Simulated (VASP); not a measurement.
# S (Fm-3m) in VASP: single point with PBE

Aim: the single point of S with PBE.

Program: VASP 6.6.1. These are calculated values, not measurements. Logs are shortened: lines on timing, memory, paths and dates and some standing lists are left out, and cuts for length are marked.

## Step 1: The cell of the first run

It takes space group Fm-3m (No. 225, cubic). The conventional cell has a = 4.068 Å, b = 4.068 Å, c = 4.068 Å, α = 90.00°, β = 90.00°, γ = 90.00°. S (site symmetry m-3m) has 12 S at 2.88 Å within 3.8 Å.

This isn't the form of S at room conditions, which is orthorhombic, of S8 rings.

## Step 2: Single point, PBE

File INCAR:

```
ALGO = Normal ; EDIFF = 1E-7
ENCUT = 520 ; GGA = PE
ISIF = 2 ; ISMEAR = -1
LASPH = T ; LCHARG = F
LREAL = F ; LWAVE = F
NBANDS = 9 ; NELM = 80
PREC = Accurate ; SIGMA = 0.06122561905347299
```

File KPOINTS:

```
k-points
0
Gamma
  47 47 47
```

File POSCAR:

```
S
1.0
    0.0000000000      2.0342432939      2.0342432939
    2.0342432939      0.0000000000      2.0342432939
    2.0342432939      2.0342432939      0.0000000000
S
1
Direct
    0.0000000000      0.0000000000      0.0000000000
```

Potentials or basis: VASP PAW PBE potentials, release 64 (S).

Launch:

```bash
$ cat potpaw_PBE.64/S/POTCAR > POTCAR
$ mpirun -np 1 vasp_std > vasp.out
```

OUTCAR:

```text
EDIFF = 1E-7
   ENCUT = 520
   GGA = PE
   ISIF = 2
   ISMEAR = -1
   LASPH = T
   LREAL = F
   NELM = 80
   PREC = Accurate

 ion  position               nearest neighbor table
   1  0.000  0.000  0.000-

  LATTYP: Found a face centered cubic cell.
 ALAT       =     4.0684865878

  Lattice vectors:

 A1 = (   0.0000000000,   2.0342432939,   2.0342432939)
 A2 = (   2.0342432939,   0.0000000000,   2.0342432939)
 A3 = (   2.0342432939,   2.0342432939,   0.0000000000)

Analysis of symmetry for initial positions (statically):
=====================================================================
 Subroutine PRICEL returns:
 Original cell was already a primitive cell.

 Routine SETGRP: Setting up the symmetry group for a
 face centered cubic supercell.

 Subroutine GETGRP returns: Found 48 space group operations
 (whereof 48 operations were pure point group operations)
 out of a pool of 48 trial point group operations.

The static configuration has the point symmetry O_h .

Analysis of symmetry for dynamics (positions and initial velocities):
=====================================================================
 Subroutine PRICEL returns:
 Original cell was already a primitive cell.

 Routine SETGRP: Setting up the symmetry group for a
 face centered cubic supercell.

 Subroutine GETGRP returns: Found 48 space group operations
 (whereof 48 operations were pure point group operations)
 out of a pool of 48 trial point group operations.

The dynamic configuration has the point symmetry O_h .

 Subroutine INISYM returns: Found 48 space group operations
 (whereof 48 operations are pure point group operations),
 and found     1 'primitive' translations

----------------------------------------------------------------------------------------

                                     Primitive cell

  volume of cell :      16.8360

  direct lattice vectors                    reciprocal lattice vectors
     0.000000000  2.034243294  2.034243294    -0.245791642  0.245791642  0.245791642
     2.034243294  0.000000000  2.034243294     0.245791642 -0.245791642  0.245791642
     2.034243294  2.034243294  0.000000000     0.245791642  0.245791642 -0.245791642

  length of vectors
     2.876854455  2.876854455  2.876854455     0.425723613  0.425723613  0.425723613

  position of ions in fractional coordinates (direct lattice)
     0.000000000  0.000000000  0.000000000

  ion indices of the primitive-cell ions
   primitive index   ion index
[... 76 lines left out ...]
   NSW    =      0    number of steps for IOM
   IBRION =     -1    ionic relax: 0-MD 1-quasi-New 2-CG
   NFREE  =      0    steps in history (QN), initial steepest desc. (CG)
   ISIF   =      2    stress and relaxation
   ISYM   =      2    0-nonsym 1-usesym 2-fastsym
   POTIM  = 0.5000    time-step for ionic-motion
   TEBEG  =    0.0;   TEEND  =   0.0 temperature during run
   PSTRESS=    0.0 pullay stress
   NELECT =       6.0000    total number of electrons
   NUPDOWN=      -1.0000    fix difference up-down
   EMIN   =  10.00;   EMAX   =-10.00  energy-range for DOS
   EFERMI =   0.00;   METHOD = LEGACY
   ISMEAR =    -1;   SIGMA  =   0.06  broadening in eV -4-tet -1-fermi 0-gaus
   EFERMI_NEDOS =   21; number of points for ismear=-14 and -15
   IALGO  =     38    algorithm
   IMIX   =      4    mixing-type and parameters
     AMIX     =   0.40;   BMIX     =  1.00
     AMIX_MAG =   1.60;   BMIX_MAG =  1.00
  volume/ion in A,a.u.               =      16.84       113.61
  Fermi-wavevector in a.u.,A,eV,Ry     =   1.160680  2.193366 18.329458  1.347177
  Thomas-Fermi vector in A             =   2.297260
   LORBIT       =      0    0 simple, 1 ext, 2 COOP (PROOUT), +10 PAW based schemes
   GGA     = PE    functional components
   LHFCALC =     F    Hartree Fock is set to
   AEXX    =    0.0000 exact exchange contribution
   IVDW    =     0    specifies the selected vdW correction
   LEPSILON=     F    determine dielectric tensor
   LRPA    =     F    only Hartree local field effects (RPA)
 non-spin polarized calculation
  energy-cutoff  :      520.00
  volume of cell :       16.84
 maximum number of plane-waves:       469
 NGX is ok and might be reduce to    24

 number of electron       6.0000001 magnetization

 Free energy of the ion-electron system (eV)
  ---------------------------------------------------
  ext. energy  EPLUGINS =         0.00000000
  ---------------------------------------------------
  free energy    TOTEN  =        -2.82108631 eV

  energy without entropy =       -2.80984784  energy(sigma->0) =       -2.81546708

 E-fermi :   6.5818     XC(G=0): -10.8831

 val. band max:        6.5817975250   @ k =   0.3191   0.3191   0.0000
 cond. band min:       6.5826432008   @ k =   0.3617   0.1915   0.0851
 fundamental gap:      0.0008456758
 Fermi energy:         6.5818310458

 k-point     1 :       0.0000    0.0000    0.0000
  band No.  band energies     occupation
      1      -9.5387      2.00000
      2       9.4539      0.00000
      3       9.4539      0.00000
      4       9.4539      0.00000
      5      18.6671      0.00000
      6      18.6671      0.00000
      7      18.6671      0.00000
      8      20.0322      0.00000
      9      23.7191      0.00000
[... 265 lines left out ...]
 k-point    24 :       0.4894    0.0000    0.0000
  band No.  band energies     occupation
      1      -5.8385      2.00000
      2      -0.2797      2.00000
      3       8.2766      0.00000
      4       8.2766      0.00000
      5      15.8382      0.00000
      6      17.9339      0.00000
      7      17.9339      0.00000
      8      23.4881      0.00000
      9      27.7291      0.00000

 [... further k-points ...]

------------------------ aborting loop because EDIFF is reached ----------------------------------------

  FORCE on cell =-STRESS in cart. coord.  units (eV):
  Direction    XX          YY          ZZ          XY          YZ          ZX
  --------------------------------------------------------------------------------------
  -------------------------------------------------------------------------------------
  Total       -0.4441220     -0.4441220     -0.4441220      0.0000000      0.0000000      0.0000000
  in kB      -42.2643467    -42.2643467    -42.2643467      0.0000000      0.0000000      0.0000000
  external PRESSURE =     -42.2643467 kB  Pullay stress =       0.0000000 kB

 VOLUME and BASIS-vectors are now :
 -----------------------------------------------------------------------------
  energy-cutoff  :      520.00
  volume of cell :       16.84
      direct lattice vectors                 reciprocal lattice vectors
     0.000000000  2.034243294  2.034243294    -0.245791642  0.245791642  0.245791642
     2.034243294  0.000000000  2.034243294     0.245791642 -0.245791642  0.245791642
     2.034243294  2.034243294  0.000000000     0.245791642  0.245791642 -0.245791642

 POSITION                                       TOTAL-FORCE (eV/Angst)
 -----------------------------------------------------------------------------------
      0.00000      0.00000      0.00000         0.000000      0.000000      0.000000
 -----------------------------------------------------------------------------------
    total drift:                                0.000000     -0.000000      0.000000

  FREE ENERGIE OF THE ION-ELECTRON SYSTEM (eV)
  ---------------------------------------------------
  free  energy   TOTEN  =        -2.8210863102 eV

  energy  without entropy=       -2.8098478448  energy(sigma->0) =       -2.81546708
```

It took 3.7 min on 1 thread of Intel Xeon Platinum 8488C (Sapphire Rapids), shared host; peak memory 0.43 GiB.

Results:

- Free energy: -2.8211 eV
- Pressure: -4.2 GPa
- Band gap on the k mesh: zero (bands 3 and 4 overlap by 5.11 eV)

Caveat: the cell stands under tension.
